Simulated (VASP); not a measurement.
The system is MgBe3S.

```
Mg Be S
1.0
     4.13605    0.00000    0.00000
     0.00000    4.13605    0.00000
     0.00000    0.00000    4.13605
Mg Be S
1 3 1
Cartesian
  0.0000 0.0000 0.0000
  0.0000 2.0680 2.0680
  2.0680 0.0000 2.0680
  2.0680 2.0680 0.0000
  2.0680 2.0680 2.0680
```

The cell was generated, and may not be a known phase.

- Program: VASP 6.6.1
- Task: relaxation of cell and atoms
- Functional: PBE
- Potentials or basis: VASP PAW PBE potentials, release 64 (Mg, Be, S)
- Cutoff: 600 eV
- k mesh: 4 × 4 × 4
- Occupations: gaussian, width 0.1 eV
- Spin: no spin polarisation

At the start: pressure 2.9 GPa; volume 14.15 Å³/atom.

Question: How do energy, volume and symmetry change on relaxing?

Answer: Over 3 steps the energy falls by 5.6 meV/atom and the volume is 14.83 Å³/atom (+4.8 %); space group Pm-3m (No. 221, to 0.1 Å) before and after.

Step by step:
```
step  energy change (eV)  largest force (eV/Å)  pressure (GPa)  volume (Å³)
   1              0.0000                0.0000            2.86        70.76
   2             -0.0269                0.0000            0.55        73.37
   3             -0.0282                0.0000           -0.03        74.15
```

Final structure:
```cif
data_structure
_symmetry_space_group_name_H-M 'P 1'
_symmetry_Int_Tables_number 1
_cell_length_a 4.2011
_cell_length_b 4.2011
_cell_length_c 4.2011
_cell_angle_alpha 90.000
_cell_angle_beta 90.000
_cell_angle_gamma 90.000
_cell_volume 74.15
loop_
_atom_site_label
_atom_site_type_symbol
_atom_site_fract_x
_atom_site_fract_y
_atom_site_fract_z
_atom_site_occupancy
Mg1 Mg 0.00000 0.00000 0.00000 1
Be1 Be 0.00000 0.50000 0.50000 1
Be2 Be 0.50000 0.00000 0.50000 1
Be3 Be 0.50000 0.50000 0.00000 1
S1 S 0.50000 0.50000 0.50000 1
```

Caveat: the k points lie up to 0.37 Å⁻¹ apart in the final cell, too coarse for converged energies and pressures of a metal.

The PBE cell relaxation behind this (5 atoms in its input) took 25 s of wall time on one MPI rank of Intel Xeon (Emerald Rapids). Command: `mpirun -np 1 vasp_std > vasp.out`. The host was shared with other jobs, which can slow a run.
